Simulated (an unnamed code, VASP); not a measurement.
# WSeS in VASP and in the unnamed code

```
CELL_PARAMETERS angstrom
3.18122 0.00000 0.00000
-1.59061 2.75502 0.00000
0.00000 0.00000 24.76000
ATOMIC_POSITIONS crystal
S 0.00000 0.00000 0.56070
W 0.33333 0.66667 0.62269
Se 0.00000 0.00000 0.69186
```

Alike in both runs: task single point; functional PBEsol; dispersion D3(BJ); k mesh 12 × 12 × 1; occupations gaussian, width 0.04 eV; no spin polarisation.

|  | VASP | unnamed code |
| --- | --- | --- |
| version | VASP 6.6.1 | unnamed code |
| potentials or method | VASP PAW PBE potentials, release 64 (S, W_sv, Se), cutoff 400 eV | scalar-relativistic, plane waves, PAW |
| valence electrons in the cell | 26 | 36 |

```csv
,VASP,unnamed code,unnamed code less VASP
gap on the k mesh at the Fermi level (eV),1.80,1.80,-0.001
least direct gap on the mesh (eV),1.94,1.94,0.000
rms of the force components (eV/Å),0.051,0.044,-0.0068
```

VASP's potentials were made for PBE, not for PBEsol. Atom by atom the forces differ by 0.027 eV/Å (rms over components). VASP's potentials hold 26 valence electrons a cell and the unnamed code's 36, so a difference there can come from the potentials and not from the codes. The unnamed code's warnings: xc potential rough in thin density.

Neither program's run includes spin-orbit coupling.

Time and hardware:

- unnamed code: 5 s of wall time on 2 threads of an Intel Xeon Platinum 8488C (Sapphire Rapids), started by `dft run input.yaml --threads 2 --pin off --max-ram 5120MiB --backend cpu --events-out ev --progress --plain --runs-dir out`.

Each time is that of a single run on a host shared with other jobs, which can slow it. A run may also have computed things that aren't shown. The unnamed code was a development build. These times show the scale of the cost.
